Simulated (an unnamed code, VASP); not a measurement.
# Mg in VASP and in the unnamed code

The input INCAR:

```
ALGO = Normal
EDIFF = 1E-7
EDIFFG = -0.05
ENCUT = 840
GGA = PS
GGA_COMPAT = False
IBRION = 2
ISIF = 3
ISMEAR = 0
LASPH = True
LCHARG = False
LREAL = False
LWAVE = False
NELM = 120
NELMIN = 4
NSW = 80
PREC = Accurate
SIGMA = 0.1
```

The input KPOINTS:

```
k-points
0
Gamma
  10 10 10
```

File POSCAR:

```
Mg
1.0
   -1.5109919964      1.5109919964      1.4220273727
    1.5109919964     -1.5109919964      1.4220273727
    1.5109919964      1.5109919964     -1.4220273727
Mg
1
Direct
    0.0000000000      0.0000000000      0.0000000000
```

Input for the unnamed code:

```yaml
crystal:
  lattice:
    - [-1.5109919964, 1.5109919964, 1.4220273727]
    - [1.5109919964, -1.5109919964, 1.4220273727]
    - [1.5109919964, 1.5109919964, -1.4220273727]
  atoms:
    - { symbol: Mg, position: [0.0, 0.0, 0.0] }
basis:
  ecutwfc: 420
kpoints:
  mp_grid: { grid: [10, 10, 10] }
hamiltonian:
  xc: pbesol
scf:
  occupations: { method: gaussian, width: 0.1 }
output:
  forces: true
  stress: true
  eigenvalues: true
relax:
  adjacent_minimum: "off"
  f_tol: 0.05
  max_steps: 60
  cell: { stress_tol: 0.5 }
```

Alike in both runs: task relaxation of cell and atoms; functional PBEsol; k mesh 10 × 10 × 10; occupations gaussian, width 0.1 eV; no spin polarisation.

|  | VASP | unnamed code |
| --- | --- | --- |
| version | VASP 6.6.1 | unnamed code |
| potentials or method | VASP PAW PBE potentials, release 64 (Mg_sv), cutoff 840 eV | scalar-relativistic, plane waves, PAW |
| valence electrons in the cell | 10 | 10 |

The unnamed code gave:

```
gap on the k mesh at the Fermi level, each at its own relaxed structure (eV)  : none
relaxed volume (Å³/atom)                                                      : 22.31
relaxed length of the cell vector where the two differ most in proportion (Å) : 3.073
```

What did VASP give for the same quantities?

gap on the k mesh at the Fermi level, each at its own relaxed structure (eV): none; relaxed volume (Å³/atom): 22.39; relaxed length of the cell vector where the two differ most in proportion (Å): 3.077.

VASP's potentials were made for PBE, not for PBEsol. A gap of «none» marks a metal or a gap that the smearing closes.

Noted on VASP's run: the volume moved by over 15 %.

Time and hardware:

|  | VASP | unnamed code |
| --- | --- | --- |
| wall time | not given | 5.6 s |
| run on | 1 core | 1 thread |
| processor | Intel Xeon 6975P-C (Granite Rapids) | Intel Xeon 6975P-C (Granite Rapids) |
| launch command | `mpirun -np 1 vasp_std > vasp.out` | `dft run input.yaml --threads 1 --pin off --max-ram 2560MiB --backend cpu --events-out ev --progress --plain --runs-dir out` |

Each run was timed once on a host shared with other jobs, which can slow it. The unnamed code's time covers its whole relaxation, of 9 steps. The unnamed code was a development build.
